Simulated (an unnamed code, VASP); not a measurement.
# ZnSnN2 in VASP and in the unnamed code

```xyz
4
Lattice="3.8353 0.0000 0.0000 -1.9176 3.3214 0.0000 0.0000 0.0000 4.7866" Properties=species:S:1:pos:R:3 pbc="T T T"
Zn    0.0000    0.0000    2.3933
Sn    0.0000    0.0000    0.0000
N     0.0000    2.2143    0.0000
N     1.9176    1.1071    0.0000
```

Alike in both runs: task relaxation of cell and atoms; functional PBE; k mesh 6 × 6 × 4; occupations gaussian, width 0.1 eV; no spin polarisation.

```csv
,VASP,unnamed code
version,VASP 6.6.1,unnamed code
potentials or method,"VASP PAW PBE potentials, release 64 (Zn, Sn_d, N), cutoff 600 eV","scalar-relativistic, plane waves, PAW"
valence electrons in the cell,36,36
```

The unnamed code gave:

| Quantity | Value |
| --- | --- |
| gap on the k mesh at the Fermi level, each at its own relaxed structure (eV) | none |
| relaxed volume (Å³/atom) | 19.35 |
| relaxed cell length with the largest relative difference (Å) | 5.792 |

**Question.** Estimate VASP's values.

**Answer.** gap on the k mesh at the Fermi level, each at its own relaxed structure (eV): none; relaxed volume (Å³/atom): 19.23; relaxed cell length with the largest relative difference (Å): 5.746.

A gap of «none» marks a metal or a gap that the smearing closes.

Noted on VASP's run: the volume moved by over 15 %.

Time and hardware:

|  | VASP | unnamed code |
| --- | --- | --- |
| wall time | not given | 23 s |
| run on | 1 core | 1 thread |
| processor | Intel Xeon 8259CL | Arm Neoverse V1 |
| launch command | `mpirun -np 1 vasp_std > vasp.out` | `dft run input.yaml --threads 1 --pin off --max-ram 2048MiB --backend cpu --events-out ev --progress --plain --runs-dir out` |

Each run was timed once on a host shared with other jobs, which can slow it. The unnamed code's time covers its whole relaxation, of 9 steps. The unnamed code was a development build. These times show the scale of the cost.
